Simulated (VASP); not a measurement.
# K2Ge (Fd-3m) in VASP: single point with PBE

Aim: the single point of K2Ge with PBE.

Program: VASP 6.6.1. These are calculated values, not measurements. Logs are shortened: lines on timing, memory, paths and dates and some standing lists are left out, and cuts for length are marked.

## Step 1: The cell of the first run

It takes space group Fd-3m (No. 227, cubic). The conventional cell has a = 9.447 Å, b = 9.447 Å, c = 9.447 Å, α = 90.00°, β = 90.00°, γ = 90.00°. K (site symmetry -3m) has 6 K at 3.34 Å and 6 Ge at 3.92 Å within 4.4 Å. Within 5.1 Å of Ge (site symmetry -43m) lie 12 K at 3.92 Å and 4 Ge at 4.09 Å.

The cell was generated, and may not be a known phase.

## Step 2: Single point, PBE

Contents of INCAR:

```
PREC = Accurate
ENCUT = 620
EDIFF = 1E-6
ISMEAR = 0
SIGMA = 0.1
LREAL = F
LASPH = T
NELM = 300
ALGO = All
ISIF = 2
LWAVE = F
LCHARG = F
GGA = PE
NBANDS = 41
GGA_COMPAT = F
ISEARCH = 1
KPAR = 4
```

Contents of KPOINTS:

```
regular mesh
0
Gamma
  4 4 4
```

Contents of POSCAR:

```
K2Ge
1.0
    0.0000000000      4.7236045900      4.7236045900
    4.7236045900      0.0000000000      4.7236045900
    4.7236045900      4.7236045900      0.0000000000
K Ge
4 2
Direct
    0.6250000000      0.6250000000      0.6250000000
    0.1250000000      0.6250000000      0.6250000000
    0.6250000000      0.6250000000      0.1250000000
    0.6250000000      0.1250000000      0.6250000000
    0.0000000000      0.0000000000      0.0000000000
    0.2500000000      0.2500000000      0.2500000000
```

Potentials or basis: VASP PAW PBE potentials, release 64 (K_sv, Ge_d).

Run with:

```console
cat potpaw_PBE.64/K_sv/POTCAR potpaw_PBE.64/Ge_d/POTCAR > POTCAR
mpirun -np 4 vasp_std > vasp.out
```

OUTCAR:

```text
PREC = Accurate
   ENCUT = 620
   EDIFF = 1E-6
   ISMEAR = 0
   LREAL = F
   LASPH = T
   NELM = 300
   ISIF = 2
   GGA = PE

 ion  position               nearest neighbor table
   1  0.625  0.625  0.625-   2 3.34   3 3.34   4 3.34   3 3.34   4 3.34   2 3.34
   2  0.125  0.625  0.625-   1 3.34   3 3.34   4 3.34   1 3.34   3 3.34   4 3.34
   3  0.625  0.625  0.125-   1 3.34   1 3.34   2 3.34   4 3.34   4 3.34   2 3.34
   4  0.625  0.125  0.625-   1 3.34   3 3.34   1 3.34   2 3.34   3 3.34   2 3.34
   5  0.000  0.000  0.000-
   6  0.250  0.250  0.250-

  LATTYP: Found a face centered cubic cell.
 ALAT       =     9.4472091800

  Lattice vectors:

 A1 = (   0.0000000000,   4.7236045900,   4.7236045900)
 A2 = (   4.7236045900,   0.0000000000,   4.7236045900)
 A3 = (   4.7236045900,   4.7236045900,   0.0000000000)

Analysis of symmetry for initial positions (statically):
=====================================================================
 Subroutine PRICEL returns:
 Original cell was already a primitive cell.

 Routine SETGRP: Setting up the symmetry group for a
 face centered cubic supercell.

 Subroutine GETGRP returns: Found 48 space group operations
 (whereof 24 operations were pure point group operations)
 out of a pool of 48 trial point group operations.

The static configuration has the point symmetry T_d .
 The point group associated with its full space group is O_h .

Analysis of symmetry for dynamics (positions and initial velocities):
=====================================================================
 Subroutine PRICEL returns:
 Original cell was already a primitive cell.

 Routine SETGRP: Setting up the symmetry group for a
 face centered cubic supercell.

 Subroutine GETGRP returns: Found 48 space group operations
 (whereof 24 operations were pure point group operations)
 out of a pool of 48 trial point group operations.

The dynamic configuration has the point symmetry T_d .
 The point group associated with its full space group is O_h .

 Subroutine INISYM returns: Found 48 space group operations
 (whereof 24 operations are pure point group operations),
 and found     1 'primitive' translations

----------------------------------------------------------------------------------------

                                     Primitive cell

  volume of cell :     210.7903

  direct lattice vectors                    reciprocal lattice vectors
     0.000000000  4.723604590  4.723604590    -0.105851366  0.105851366  0.105851366
     4.723604590  0.000000000  4.723604590     0.105851366 -0.105851366  0.105851366
     4.723604590  4.723604590  0.000000000     0.105851366  0.105851366 -0.105851366

  length of vectors
     6.680185674  6.680185674  6.680185674     0.183339945  0.183339945  0.183339945

  position of ions in fractional coordinates (direct lattice)
     0.625000000  0.625000000  0.625000000
     0.125000000  0.625000000  0.625000000
     0.625000000  0.625000000  0.125000000
     0.625000000  0.125000000  0.625000000
     0.000000000  0.000000000  0.000000000
     0.250000000  0.250000000  0.250000000

  ion indices of the primitive-cell ions
   primitive index   ion index
                 1           1
                 2           2
                 3           3
                 4           4
                 5           5
                 6           6

----------------------------------------------------------------------------------------

 KPOINTS: regular mesh

Automatic generation of k-mesh.
 Grid dimensions read from file:
 generate k-points for:    4    4    4

 Generating k-lattice:

  Cartesian coordinates                     Fractional coordinates (reciprocal lattice)
    -0.026462842  0.026462842  0.026462842     0.250000000  0.000000000  0.000000000
     0.026462842 -0.026462842  0.026462842     0.000000000  0.250000000  0.000000000
     0.026462842  0.026462842 -0.026462842     0.000000000  0.000000000  0.250000000

  Length of vectors
     0.045834986  0.045834986  0.045834986

  Shift w.r.t. Gamma in fractional coordinates (k-lattice)
     0.000000000  0.000000000  0.000000000

 Subroutine IBZKPT returns following result:
 ===========================================

 Found      8 irreducible k-points:

 Following reciprocal coordinates:
            Coordinates               Weight
  0.000000  0.000000  0.000000      1.000000
  0.250000  0.000000  0.000000      8.000000
  0.500000  0.000000  0.000000      4.000000
  0.250000  0.250000  0.000000      6.000000
  0.500000  0.250000  0.000000     24.000000
 -0.250000  0.250000  0.000000     12.000000
  0.500000  0.500000  0.000000      3.000000
 -0.250000  0.500000  0.250000      6.000000
   k-points           NKPTS =      8   k-points in BZ     NKDIM =      8   number of bands    NBANDS=     41
   number of dos      NEDOS =    301   number of ions     NIONS =      6
   total plane-waves  NPLWV = 157464
   dimension x,y,z NGX =    54 NGY =   54 NGZ =   54
   dimension x,y,z NGXF=   108 NGYF=  108 NGZF=  108
   ions per type =               4   2
   NGX,Y,Z   is equivalent  to a cutoff of  13.44, 13.44, 13.44 a.u.
   NGXF,Y,Z  is equivalent  to a cutoff of  26.88, 26.88, 26.88 a.u.
 SYSTEM =  unknown system
   PREC   = accura    normal or accurate (medium, high low for compatibility)
   ISTART =      0    job   : 0-new  1-cont  2-samecut
   ICHARG =      2    charge: 1-file 2-atom 10-const
   ISPIN  =      1    spin polarized calculation?
   LNONCOLLINEAR =      F non collinear calculations
   LSORBIT =      F    spin-orbit coupling
   LASPH  =      T    aspherical Exc in radial PAW
   ENCUT  =  620.0 eV  45.57 Ry    6.75 a.u.  13.56 13.56 13.56*2*pi/ulx,y,z
   NELM   =    300;   NELMIN=  2; NELMDL= -5     # of ELM steps
   EDIFF  = 0.1E-05   stopping-criterion for ELM
   LREAL  =      F    real-space projection
   EDIFFG = 0.1E-04   stopping-criterion for IOM
   NSW    =      0    number of steps for IOM
   IBRION =     -1    ionic relax: 0-MD 1-quasi-New 2-CG
   NFREE  =      0    steps in history (QN), initial steepest desc. (CG)
   ISIF   =      2    stress and relaxation
   ISYM   =      2    0-nonsym 1-usesym 2-fastsym
   POTIM  = 0.5000    time-step for ionic-motion
   TEBEG  =    0.0;   TEEND  =   0.0 temperature during run
   PSTRESS=    0.0 pullay stress
   NELECT =      64.0000    total number of electrons
   NUPDOWN=      -1.0000    fix difference up-down
   EMIN   =  10.00;   EMAX   =-10.00  energy-range for DOS
   EFERMI =   0.00;   METHOD = LEGACY
   ISMEAR =     0;   SIGMA  =   0.10  broadening in eV -4-tet -1-fermi 0-gaus
   EFERMI_NEDOS =   21; number of points for ismear=-14 and -15
   IALGO  =     58    algorithm
   IMIX   =      4    mixing-type and parameters
     AMIX     =   0.40;   BMIX     =  1.00
     AMIX_MAG =   1.60;   BMIX_MAG =  1.00
  volume/ion in A,a.u.               =      35.13       237.08
  Fermi-wavevector in a.u.,A,eV,Ry     =   1.100317  2.079298 16.472550  1.210698
  Thomas-Fermi vector in A             =   2.236726
   LORBIT       =      0    0 simple, 1 ext, 2 COOP (PROOUT), +10 PAW based schemes
   GGA     = PE    functional components
   LHFCALC =     F    Hartree Fock is set to
   AEXX    =    0.0000 exact exchange contribution
   IVDW    =     0    specifies the selected vdW correction
   LEPSILON=     F    determine dielectric tensor
   LRPA    =     F    only Hartree local field effects (RPA)
 non-spin polarized calculation
 Gauss-broadening in eV      SIGMA  =   0.10
  energy-cutoff  :      620.00
  volume of cell :      210.79
 maximum number of plane-waves:      7424
   NGX = 27   NGY = 27   NGZ = 27

 number of electron      63.9999986 magnetization

 Free energy of the ion-electron system (eV)
  ---------------------------------------------------
  ext. energy  EPLUGINS =         0.00000000
  ---------------------------------------------------
  free energy    TOTEN  =        -9.97270931 eV

  energy without entropy =       -9.95869322  energy(sigma->0) =       -9.96570127

 E-fermi :   1.9951     XC(G=0):  -7.9733

 val. band max:        1.6501082193   @ k =  -0.2500   0.2500   0.0000
 cond. band min:       2.0575669278   @ k =   0.5000   0.0000   0.0000
 fundamental gap:      0.4074587085
 Fermi energy:         1.9950751325

 k-point     1 :       0.0000    0.0000    0.0000
  band No.  band energies     occupation
      1     -30.5713      2.00000
      2     -30.4033      2.00000
      3     -30.4033      2.00000
      4     -30.4033      2.00000
      5     -22.4583      2.00000
      6     -22.4583      2.00000
[... 33 lines left out ...]
     40       5.5267      0.00000
     41       5.8638      0.00000

 k-point     2 :       0.2500    0.0000    0.0000
  band No.  band energies     occupation
      1     -30.5541      2.00000
      2     -30.4214      2.00000
      3     -30.4034      2.00000
      4     -30.4034      2.00000
      5     -22.4581      2.00000
      6     -22.4581      2.00000
[... 33 lines left out ...]
     40       5.4264      0.00000
     41       5.7187      0.00000

 k-point     3 :       0.5000    0.0000    0.0000
  band No.  band energies     occupation
      1     -30.5300      2.00000
      2     -30.4463      2.00000
      3     -30.4034      2.00000
      4     -30.4034      2.00000
      5     -22.4579      2.00000
      6     -22.4579      2.00000
[... 33 lines left out ...]
     40       5.6059      0.00000
     41       5.7330      0.00000

 k-point     4 :       0.2500    0.2500    0.0000
  band No.  band energies     occupation
      1     -30.5472      2.00000
      2     -30.4284      2.00000
      3     -30.4034      2.00000
      4     -30.4034      2.00000
      5     -22.4581      2.00000
      6     -22.4581      2.00000
[... 33 lines left out ...]
     40       5.3509      0.00000
     41       5.5200      0.00000

 k-point     5 :       0.5000    0.2500    0.0000
  band No.  band energies     occupation
      1     -30.5178      2.00000
      2     -30.4586      2.00000
      3     -30.4035      2.00000
      4     -30.4035      2.00000
      5     -22.4579      2.00000
      6     -22.4579      2.00000
[... 33 lines left out ...]
     40       5.1550      0.00000
     41       5.5515      0.00000

 k-point     6 :      -0.2500    0.2500    0.0000
  band No.  band energies     occupation
      1     -30.5300      2.00000
      2     -30.4461      2.00000
      3     -30.4035      2.00000
      4     -30.4034      2.00000
      5     -22.4580      2.00000
      6     -22.4580      2.00000
[... 33 lines left out ...]
     40       5.3887      0.00000
     41       5.6173      0.00000

 k-point     7 :       0.5000    0.5000    0.0000
  band No.  band energies     occupation
      1     -30.4883      2.00000
      2     -30.4883      2.00000
      3     -30.4035      2.00000
      4     -30.4035      2.00000
      5     -22.4577      2.00000
      6     -22.4577      2.00000
[... 33 lines left out ...]
     40       5.5683      0.00000
     41       5.7339      0.00000

 k-point     8 :      -0.2500    0.5000    0.2500
  band No.  band energies     occupation
      1     -30.4883      2.00000
      2     -30.4883      2.00000
      3     -30.4035      2.00000
      4     -30.4035      2.00000
      5     -22.4578      2.00000
      6     -22.4578      2.00000
[... 33 lines left out ...]
     40       5.2360      0.00000
     41       5.2459      0.00000

------------------------ aborting loop because EDIFF is reached ----------------------------------------

  FORCE on cell =-STRESS in cart. coord.  units (eV):
  Direction    XX          YY          ZZ          XY          YZ          ZX
  --------------------------------------------------------------------------------------
  -------------------------------------------------------------------------------------
  Total        1.1081681      1.1081681      1.1081681      0.0000000      0.0000000      0.0000000
  in kB        8.4229775      8.4229775      8.4229775      0.0000000      0.0000000      0.0000000
  external PRESSURE =       8.4229775 kB  Pullay stress =       0.0000000 kB

 VOLUME and BASIS-vectors are now :
 -----------------------------------------------------------------------------
  energy-cutoff  :      620.00
  volume of cell :      210.79
      direct lattice vectors                 reciprocal lattice vectors
     0.000000000  4.723604590  4.723604590    -0.105851366  0.105851366  0.105851366
     4.723604590  0.000000000  4.723604590     0.105851366 -0.105851366  0.105851366
     4.723604590  4.723604590  0.000000000     0.105851366  0.105851366 -0.105851366

 POSITION                                       TOTAL-FORCE (eV/Angst)
 -----------------------------------------------------------------------------------
      5.90451      5.90451      5.90451         0.000000     -0.000000     -0.000000
      5.90451      3.54270      3.54270         0.000000     -0.000000     -0.000000
      3.54270      3.54270      5.90451         0.000000     -0.000000     -0.000000
      3.54270      5.90451      3.54270         0.000000     -0.000000     -0.000000
      0.00000      0.00000      0.00000        -0.000000     -0.000000     -0.000000
      2.36180      2.36180      2.36180        -0.000000      0.000000      0.000000
 -----------------------------------------------------------------------------------
    total drift:                                0.000000      0.000000      0.000000

  FREE ENERGIE OF THE ION-ELECTRON SYSTEM (eV)
  ---------------------------------------------------
  free  energy   TOTEN  =        -9.9727093086 eV

  energy  without entropy=       -9.9586931292  energy(sigma->0) =       -9.96570122
```

Run time: 2 min. Hardware: 4 MPI ranks of Intel Xeon Platinum 8488C (Sapphire Rapids), shared host; peak memory 0.49 GiB.

What came out:

```
Free energy            : -9.9727 eV
Pressure               : 0.8 GPa
Band gap on the k mesh : zero (filled and empty bands touch)
```

The gap in the log of VASP goes by the Fermi energy; the results here count the filled bands.